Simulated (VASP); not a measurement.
# Si29C3 (P1) in VASP: notebook, part 2 of 2

VASP 6.6.1. The steps go on from the part before.

### Step 4. Single point, PBEsol

INCAR reads:

```
PREC = Accurate
ENCUT = 520
EDIFF = 1E-6
ISMEAR = -1
SIGMA = 0.05
LREAL = Auto
LASPH = T
NELM = 100
ALGO = Normal
ISIF = 2
LWAVE = F
LCHARG = F
GGA = PS
ISYM = 0
NBANDS = 166
```

KPOINTS reads:

```
Automatic mesh
0
Gamma
  1 1 1
  0.25 0.25 0.25
```

POSCAR reads:

```
Si29C3
1.0
   10.4897820000      0.0000000000      0.0000000000
    0.0000000000     10.4897820000      0.0000000000
    0.0000000000      0.0000000000     10.4897820000
Si C
58 6
Direct
    0.0062230000      0.0057920000      0.0009730000
    0.0012260000      0.9989560000      0.4923510000
    0.0001960000      0.4970410000      0.4920730000
    0.4963910000      0.9985740000      0.0007340000
    0.5020300000      0.9952900000      0.4958860000
    0.5013420000      0.4994950000      0.9949340000
    0.5078760000      0.5016880000      0.5005550000
    0.1291970000      0.1201170000      0.1245600000
    0.1225000000      0.1272000000      0.6281380000
    0.1304290000      0.6317740000      0.1255160000
    0.1245780000      0.6226030000      0.6262070000
    0.6253600000      0.1268980000      0.6259140000
    0.6207860000      0.6239790000      0.1263510000
    0.6265570000      0.6310250000      0.6218550000
    0.2490570000      0.2531810000      0.0006790000
    0.2455890000      0.7492060000      0.0004130000
    0.2472190000      0.7498050000      0.5022720000
    0.7458180000      0.2432250000      0.9997060000
    0.7547710000      0.2479740000      0.4988690000
    0.7456510000      0.7455910000      0.0049490000
    0.7489880000      0.7557720000      0.4969590000
    0.3763510000      0.3774690000      0.1248870000
    0.3719770000      0.3804690000      0.6246520000
    0.3707240000      0.8737590000      0.1223920000
    0.3765000000      0.8771900000      0.6281290000
    0.8779780000      0.3785330000      0.1236330000
    0.8710670000      0.3779400000      0.6165050000
    0.8729680000      0.8735270000      0.1181780000
    0.8798700000      0.8740790000      0.6269210000
    0.2476550000      0.0020130000      0.2493840000
    0.2533340000      0.9993570000      0.7435630000
    0.2487880000      0.5000890000      0.2518230000
    0.2519770000      0.4999270000      0.7525600000
    0.7517560000      0.9971160000      0.2560790000
    0.7475600000      0.9983600000      0.7475890000
    0.7576870000      0.5017280000      0.2519320000
    0.7539900000      0.5023640000      0.7487650000
    0.3808420000      0.1291570000      0.8818340000
    0.3728940000      0.6201800000      0.3711960000
    0.3688110000      0.6239410000      0.8800300000
    0.8817200000      0.1202130000      0.3784850000
    0.8728100000      0.1274000000      0.8774220000
    0.8775440000      0.6255950000      0.3709610000
    0.8751880000      0.6220690000      0.8783330000
    0.0010570000      0.2455300000      0.2445310000
    0.9988570000      0.7482010000      0.2392370000
    0.9986290000      0.7553310000      0.7445230000
    0.5011040000      0.2462690000      0.2521690000
    0.5122910000      0.2526940000      0.7457660000
    0.4990170000      0.7496550000      0.2489720000
    0.5000200000      0.7498700000      0.7410310000
    0.1231970000      0.3742680000      0.8686560000
    0.1268860000      0.8724310000      0.3779880000
    0.1246440000      0.8780700000      0.8766130000
    0.6207830000      0.3774540000      0.3741770000
    0.6259700000      0.3745610000      0.8761270000
    0.6181960000      0.8803360000      0.3736490000
    0.6281040000      0.8795120000      0.8749250000
    0.9961580000      0.5035350000      0.0014190000
    0.6216880000      0.1304690000      0.1252500000
    0.2431640000      0.2511060000      0.5029380000
    0.3887830000      0.1245170000      0.3665940000
    0.0035190000      0.2503170000      0.7536440000
    0.1253290000      0.3772600000      0.3786420000
```

Started as:

```sh
$ cat potpaw_PBE.64/Si/POTCAR potpaw_PBE.64/C/POTCAR > POTCAR
$ mpirun -np 1 vasp_std > vasp.out
```

Wall time 20 min (1 thread of Intel Xeon Platinum 8488C (Sapphire Rapids), shared host); peak memory 1.2 GiB.

The run converged. Its results:

```
Free energy            : -367.4286 eV
Pressure               : 4.5 GPa
Largest force          : 4.336 eV/Å
Band gap on the k mesh : 0.71 eV
```

Forces in eV/Å, atoms in the order of the input:
```
Si  -1.394 -0.646 -0.488
Si   0.778 -0.345  2.043
Si   2.498 -1.605 -0.956
Si   2.280  1.620  1.826
Si  -2.574  3.480 -0.256
Si  -0.279  0.166  0.629
Si  -1.528  0.176  0.100
Si   0.201  1.468  0.129
Si  -0.331  3.207 -0.550
Si  -2.259 -3.323 -1.221
Si  -0.348 -0.205 -0.275
Si   0.450 -0.902 -1.362
Si   0.430 -0.669  0.374
Si   0.776 -0.635  0.179
Si  -0.205  0.054 -0.157
Si   0.499  0.765 -0.784
Si   1.014 -0.468  0.095
Si  -1.644 -0.411  2.768
Si  -0.913 -0.200 -0.541
Si   0.116  0.190 -1.126
Si   0.597 -0.069 -0.199
Si  -0.009 -0.428  0.350
Si  -0.586 -2.549 -1.944
Si   0.317  0.143  0.691
Si  -0.207 -0.350 -1.616
Si   1.434  1.068 -2.174
Si   2.219 -1.422  2.250
Si   0.076  0.928  0.353
Si  -1.215  1.137 -1.293
Si   2.677  0.870  2.378
Si  -0.151  1.147  1.765
Si  -2.067 -2.385  1.299
Si  -0.749  0.180 -0.256
Si  -1.204  1.884 -2.482
Si   1.081  0.543  0.028
Si  -1.440 -0.448 -0.594
Si  -0.513 -0.210  0.073
Si  -0.399  0.275 -1.658
Si   0.541  0.873  1.160
Si   1.176  0.640 -0.843
Si  -1.071  1.284 -1.264
Si   2.206  0.812 -2.372
Si   0.103  0.903  0.532
Si   2.216 -0.880  1.619
Si   1.545  1.928  2.009
Si  -0.008  0.880  1.235
Si   0.750 -1.529  1.828
Si  -0.335 -3.118 -0.595
Si  -2.427  0.292  0.534
Si  -0.639  0.097  0.032
Si  -0.163 -0.008  2.192
Si  -3.649 -0.519  0.566
Si  -0.178 -0.135 -1.270
Si   0.113 -0.070 -0.960
Si   1.497 -0.799 -0.246
Si   0.866  0.287 -0.366
Si   0.983 -1.327 -0.854
Si  -0.726 -1.113  0.252
C    0.161 -0.255 -0.412
C    0.100 -0.460  0.236
C   -0.020  0.947  0.121
C   -0.457 -0.593 -0.030
C   -0.058  0.192 -0.223
C    0.045 -0.361 -0.277
```

Stress tensor (GPa, compression positive):
```
 4.45 -1.93 -0.32
-1.93  4.55  0.82
-0.32  0.82  4.39
```

Levels at points of the mesh, in eV from the valence-band top:
| k point | band 125 | band 126 | band 127 | band 128 | band 129 | band 130 | band 131 | band 132 |
| --- | --- | --- | --- | --- | --- | --- | --- | --- |
| (0.25, 0.25, 0.25) | -0.59 | -0.53 | -0.12 | -0.03 | 0.73 | 0.81 | 0.89 | 1.11 |

Caveat: the cell stands under pressure; the PAW data sets were made with another functional, which shifts forces and pressure a little; a shifted mesh leaves out Γ, where band edges can lie. A k mesh can miss the band edges.

### Step 5. Single point, PBEsol

INCAR reads:

```
SYSTEM = Si29C3
PREC = Accurate ; ENCUT = 520
EDIFF = 1E-6 ; ISMEAR = 1
SIGMA = 0.05 ; LREAL = Auto
LASPH = .TRUE. ; NELM = 60
ALGO = Normal ; ISIF = 2
LWAVE = .FALSE. ; LCHARG = .TRUE.
GGA = PS ; LELF = .TRUE.
LVHAR = .TRUE. ; NBANDS = 166
ISYM = 0
```

KPOINTS is that of step 4.

POSCAR is that of step 4.

Started as:

```sh
$ cat potpaw_PBE.64/Si/POTCAR potpaw_PBE.64/C/POTCAR > POTCAR
$ mpirun -np 1 vasp_std > vasp.out
```

It took 22 min on 1 thread of Intel Xeon Platinum 8488C (Sapphire Rapids), shared host; peak memory 1.2 GiB.

It converged, with:

| Item | Value |
| --- | --- |
| Free energy | -367.4258 eV |
| Pressure | 4.5 GPa |
| Largest force | 4.336 eV/Å |
| Band gap on the k mesh | 0.71 eV |

Forces on the atoms (eV/Å):
```
Si  -1.398 -0.647 -0.489
Si   0.775 -0.348  2.041
Si   2.494 -1.607 -0.957
Si   2.274  1.617  1.825
Si  -2.576  3.479 -0.257
Si  -0.281  0.164  0.629
Si  -1.535  0.174  0.099
Si   0.205  1.470  0.130
Si  -0.329  3.211 -0.549
Si  -2.257 -3.321 -1.220
Si  -0.344 -0.202 -0.273
Si   0.454 -0.900 -1.361
Si   0.433 -0.667  0.375
Si   0.780 -0.633  0.179
Si  -0.210  0.051 -0.157
Si   0.497  0.764 -0.784
Si   1.010 -0.471  0.093
Si  -1.648 -0.414  2.765
Si  -0.916 -0.203 -0.542
Si   0.112  0.188 -1.126
Si   0.593 -0.071 -0.199
Si  -0.006 -0.426  0.351
Si  -0.579 -2.546 -1.944
Si   0.322  0.144  0.692
Si  -0.204 -0.346 -1.614
Si   1.438  1.072 -2.172
Si   2.223 -1.420  2.251
Si   0.080  0.930  0.353
Si  -1.212  1.139 -1.292
Si   2.672  0.868  2.377
Si  -0.155  1.143  1.763
Si  -2.070 -2.387  1.298
Si  -0.753  0.178 -0.256
Si  -1.207  1.881 -2.483
Si   1.077  0.541  0.026
Si  -1.445 -0.452 -0.595
Si  -0.516 -0.212  0.072
Si  -0.392  0.279 -1.657
Si   0.547  0.875  1.161
Si   1.177  0.642 -0.843
Si  -1.069  1.288 -1.263
Si   2.210  0.813 -2.371
Si   0.108  0.906  0.532
Si   2.218 -0.878  1.620
Si   1.543  1.925  2.008
Si  -0.012  0.877  1.234
Si   0.747 -1.531  1.827
Si  -0.337 -3.120 -0.597
Si  -2.433  0.288  0.534
Si  -0.644  0.095  0.031
Si  -0.165 -0.010  2.191
Si  -3.644 -0.516  0.566
Si  -0.174 -0.132 -1.268
Si   0.116 -0.069 -0.959
Si   1.501 -0.796 -0.245
Si   0.869  0.289 -0.364
Si   0.986 -1.325 -0.853
Si  -0.722 -1.111  0.254
C    0.158 -0.258 -0.413
C    0.104 -0.457  0.238
C   -0.023  0.943  0.120
C   -0.455 -0.591 -0.029
C   -0.062  0.189 -0.225
C    0.049 -0.358 -0.275
```

Stress tensor (GPa, compression positive):
```
 4.44 -1.93 -0.32
-1.93  4.56  0.81
-0.32  0.81  4.39
```

Levels at points of the mesh, in eV from the valence-band top:
| k point | band 124 | band 125 | band 126 | band 127 | band 128 | band 129 | band 130 | band 131 | band 132 | band 133 |
| --- | --- | --- | --- | --- | --- | --- | --- | --- | --- | --- |
| (0.25, 0.25, 0.25) | -0.61 | -0.58 | -0.53 | -0.11 | -0.03 | 0.73 | 0.81 | 0.89 | 1.12 | 1.32 |

Caveat: the cell stands under pressure; the PAW data sets were made with another functional, which shifts forces and pressure a little; a shifted mesh leaves out Γ, where band edges can lie.
